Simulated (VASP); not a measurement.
GaN: single point with r2SCAN

The system is GaN.

```
CELL_PARAMETERS angstrom
1.19240 2.98101 2.98101
2.98101 1.19240 2.98101
2.98101 2.98101 1.19240
ATOMIC_POSITIONS crystal
Ga 0.00000 0.00000 0.00000
N 0.75000 0.75000 0.75000
```

This cell differs from its parent crystal: ratio of the length along [111] to the lengths across it x 2.0, volume and fractional coordinates fixed.

| Item | Value |
| --- | --- |
| Program | VASP 6.6.1 |
| Task | single point |
| Functional | r2SCAN |
| Potentials or basis | VASP PAW PBE potentials, release 64 (Ga_d, N) |
| Cutoff | 520 eV |
| k mesh | 12 × 12 × 12 |
| Occupations | gaussian, width 0.05 eV |
| Spin | no spin polarisation |

| Property | Result |
| --- | --- |
| Pressure | 67.4 GPa |
| Largest force | 2.393 eV/Å |
| Band gap on the k mesh | zero (band 9 reaches 6.95 eV, above the bottom of band 10 at 5.04 eV) |

Forces in eV/Å, atoms in the order of the input:
```
Ga  -1.382 -1.382 -1.382
N    1.382  1.382  1.382
```

Stress tensor (GPa, compression positive):
```
 67.38 -32.67 -32.67
-32.67  67.38 -32.67
-32.67 -32.67  67.38
```

Levels at points of the mesh, in eV from the Fermi level:
```
           k point  band 5  band 6  band 7  band 8  band 9  band 10  band 11  band 12  band 13  band 14
(0.00, 0.00, 0.00)  -15.31  -15.31   -7.18   -3.35    1.10     1.10    10.87    14.40    18.52    18.52
(0.50, 0.00, 0.00)  -15.05  -13.08   -8.19   -3.24   -0.92     1.22     4.20    10.42    13.57    14.15
(0.50, 0.50, 0.00)  -15.05  -13.09   -8.01   -3.84   -0.99     0.94     4.85    11.84    14.26    14.96
(0.50, 0.50, 0.50)  -15.31  -15.31   -9.15    0.41    1.08     1.08     8.33    14.16    18.57    18.57
```

Run time: 5.5 min on 1 thread of Intel(R) Xeon(R) Platinum 8559C (Emerald Rapids) (shared host), peak memory 0.25 GiB.

Caveat: the PAW data sets were made with another functional, which shifts forces and pressure a little.
